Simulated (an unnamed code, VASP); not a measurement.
**Sc4InSb in VASP and in the unnamed code**

```
CELL_PARAMETERS angstrom
0.00000 4.17426 4.17426
4.17426 0.00000 4.17426
4.17426 4.17426 0.00000
ATOMIC_POSITIONS crystal
Sc 0.87598 0.37467 0.37467
Sc 0.37467 0.37467 0.37467
Sc 0.37467 0.87598 0.37467
Sc 0.37467 0.37467 0.87598
In 0.00000 0.00000 0.00000
Sb 0.75000 0.75000 0.75000
```

Change from the starting cell: species swapped into the ErCu4Ag type (F-43m, No. 216).

Alike in both runs: functional PBE; k mesh 4 × 4 × 4; occupations gaussian, width 0.1 eV; no spin polarisation.

The unnamed code relaxed the structure, and its values are those at the end. VASP's run is a single point on that final structure, the one shown.

|  | VASP | unnamed code |
| --- | --- | --- |
| version | VASP 6.6.1 | unnamed code |
| potentials or method | VASP PAW PBE potentials, release 64 (Sc_sv, In_d, Sb) | scalar-relativistic, plane waves, PAW |
| plane-wave cutoff (eV) | 520 | 420 |
| valence electrons in the cell | 62 | 72 |

|  | VASP | unnamed code | unnamed code less VASP |
| --- | --- | --- | --- |
| gap on the k mesh at the Fermi level (eV) | none | none | - |
| pressure (GPa) | -0.1 | -0.1 | -0.05 |
| rms of the force components (eV/Å) | 0.007 | 0.007 | 0.0000 |

A gap of «none» marks a metal or a gap that the smearing closes. VASP's potentials hold 62 valence electrons a cell and the unnamed code's 72, so a difference there can come from the potentials and not from the codes.

Spin-orbit coupling is off throughout.

Cost of the runs:

|  | VASP | unnamed code |
| --- | --- | --- |
| wall time | not given | 27 s |
| run on | 1 core | 1 thread |
| processor | Intel Xeon Platinum 8488C (Sapphire Rapids) | Arm Neoverse V1 |
| launch command | `mpirun -np 1 vasp_std > vasp.out` | `dft run input.yaml --threads 1 --pin off --max-ram 2560MiB --backend cpu --events-out ev --progress --plain --runs-dir out` |

Each time is that of a single run on a host shared with other jobs, which can slow it. The unnamed code's time covers its whole relaxation, of 5 steps. The unnamed code was a development build. These times show the scale of the cost.
